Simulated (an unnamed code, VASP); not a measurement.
**Mg2ZnTe3: VASP beside the unnamed code**

The input INCAR:

```
SYSTEM = Mg2ZnTe3
PREC = Accurate
ENCUT = 520
EDIFF = 1E-7
ISMEAR = -1
SIGMA = 0.02
LREAL = .FALSE.
LASPH = .TRUE.
NELM = 150
ALGO = Normal
ISIF = 2
LWAVE = .FALSE.
LCHARG = .FALSE.
MAGMOM = 0 0 0 0 0 0 0 0 0 0 0 0 0 0 0 0 0 0
LORBIT = 11
LSORBIT = .TRUE.
GGA_COMPAT = .FALSE.
LORBMOM = .TRUE.
GGA = PE
NBANDS = 50
KPAR = 4
```

KPOINTS

```
regular mesh
0
G
  8 8 8
  0 0 0
```

The input POSCAR:

```
Mg2ZnTe3
1.0
   -2.0781486586      2.0781486586      8.8435332208
    2.0781486586     -2.0781486586      8.8435332208
    2.0781486586      2.0781486586     -8.8435332208
Mg Te Zn
2 3 1
Direct
    0.8338929369      0.8338929369      0.0000000000
    0.1661070631      0.1661070631      0.0000000000
    0.6637362812      0.6637362812      0.0000000000
    0.0000000000      0.0000000000      0.0000000000
    0.3362637188      0.3362637188      0.0000000000
    0.5000000000      0.5000000000      0.0000000000
```

Input for the unnamed code:

```yaml
crystal:
  lattice:
    - [-2.0781486586, 2.0781486586, 8.8435332208]
    - [2.0781486586, -2.0781486586, 8.8435332208]
    - [2.0781486586, 2.0781486586, -8.8435332208]
  atoms:
    - { symbol: Mg, position: [0.8338929369, 0.8338929369, 0.0] }
    - { symbol: Te, position: [0.6637362812, 0.6637362812, 0.0] }
    - { symbol: Mg, position: [0.1661070631, 0.1661070631, 0.0] }
    - { symbol: Te, position: [0.0, 0.0, 0.0] }
    - { symbol: Zn, position: [0.5, 0.5, 0.0] }
    - { symbol: Te, position: [0.3362637188, 0.3362637188, 0.0] }
kpoints:
  mp_grid: { grid: [8, 8, 8] }
  band_path:
    path:
      - [0.0, 0.0, 0.0]
      - [0.0, 0.0, 0.5]
      - [0.25, 0.25, 0.25]
      - [0.0, 0.5, 0.0]
      - [0.5, 0.5, -0.5]
      - [0.2638051652, 0.7361948348, -0.2638051652]
      - [-0.2638051652, 0.2638051652, 0.2638051652]
      - [-0.0276103304, 0.0276103304, 0.5]
      - [0.5, 0.5, -0.0276103304]
      - [0.5, 0.5, -0.3582830991]
    npoints: 1
hamiltonian:
  xc: pbe
scf:
  occupations: { method: fermi_dirac, width: 0.02 }
  n_extra_bands: 10
magnetization:
  noncollinear: true
  spin_orbit: true
output:
  forces: true
  stress: true
  eigenvalues: true
  write_density: true
  write_potential: true
  elf: true
  volumetric_format: npy
```

Alike in both runs: task single point; functional PBE; k mesh 8 × 8 × 8; occupations fermi-dirac, width 0.02 eV; non-collinear spin, spin-orbit coupling.

```csv
,VASP,unnamed code
version,VASP 6.6.1,unnamed code
potentials or method,"VASP PAW PBE potentials, release 64 (Mg, Te, Zn)","plane waves, PAW"
plane-wave cutoff (eV),520,420
valence electrons in the cell,34,80
```

The unnamed code gave:

- pressure (GPa): 0.9
- rms of the force components (eV/Å): 0.029

Q: Estimate VASP's values.

A: Pressure (GPa): 0.9; rms of the force components (eV/Å): 0.031.

With one functional, cell and mesh, what is left measures potentials, basis and numerics. VASP's potentials hold 34 valence electrons a cell and the unnamed code's 80, so a difference there can come from the potentials and not from the codes.

Cost of the runs:

- unnamed code: 16 s of wall time on 1 NVIDIA H100 GPU, with 2 threads of an AMD EPYC 7R13 (Zen 3).

Each time is that of a single run on a host shared with other jobs, which can slow it. A time includes anything else that the run computed. The unnamed code was a development build. These times show the scale of the cost.
